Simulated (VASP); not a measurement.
Input of a VASP 6.6.1 run:

INCAR

```
  PREC = Accurate
  ENCUT = 400
  EDIFF = 1E-6
  ISMEAR = 0
  SIGMA = 0.04
  LREAL = False
  LASPH = True
  NELM = 120
  ALGO = Normal
  ISIF = 2
  LWAVE = False
  LCHARG = False
  LDIPOL = True
  IDIPOL = 3
  DIPOL = 0.5 0.5 0.621
  GGA = PS
  IVDW = 13
  NBANDS = 20
  GGA_COMPAT = False
  NELMDL = -8
```

File KPOINTS:

```
regular mesh
0
Gamma
  12 12 1
```

Contents of POSCAR:

```
WSeS
1.0
    3.1573227680      0.0000000000      0.0000000000
   -1.5786613840      2.7343217251      0.0000000000
    0.0000000000      0.0000000000     24.5200000000
S W Se
1 1 1
Direct
    0.0000000000      0.0000000000      0.5559066663
    0.3333333333      0.6666666667      0.6189889438
    0.0000000000      0.0000000000      0.6892878697
```

Potentials or basis: VASP PAW PBE potentials, release 64 (S, W_sv, Se).

The run is started by

```bash
$ cat potpaw_PBE.64/S/POTCAR potpaw_PBE.64/W_sv/POTCAR potpaw_PBE.64/Se/POTCAR > POTCAR
$ mpirun -np 1 vasp_std > vasp.out
```

(1) What does it give for the largest force?

(2) What does it give for the band gap on the k mesh?

(3) Predict the dispersion energy per atom.

## Answers

(1) 0.077 eV/Å.

(2) 1.75 eV, indirect (least direct gap 2.06 eV).

(3) -0.189 eV.

Caveat: the PAW data sets were made with another functional, which shifts forces and pressure a little; spin-orbit coupling is left out, which moves the levels of the heavy elements.

Cost: the PBEsol+D4 single point behind this (3 atoms in its input) took 52 s of wall time on one MPI rank of Intel Xeon 6975P-C (Granite Rapids). The host was shared, so the time is rough.
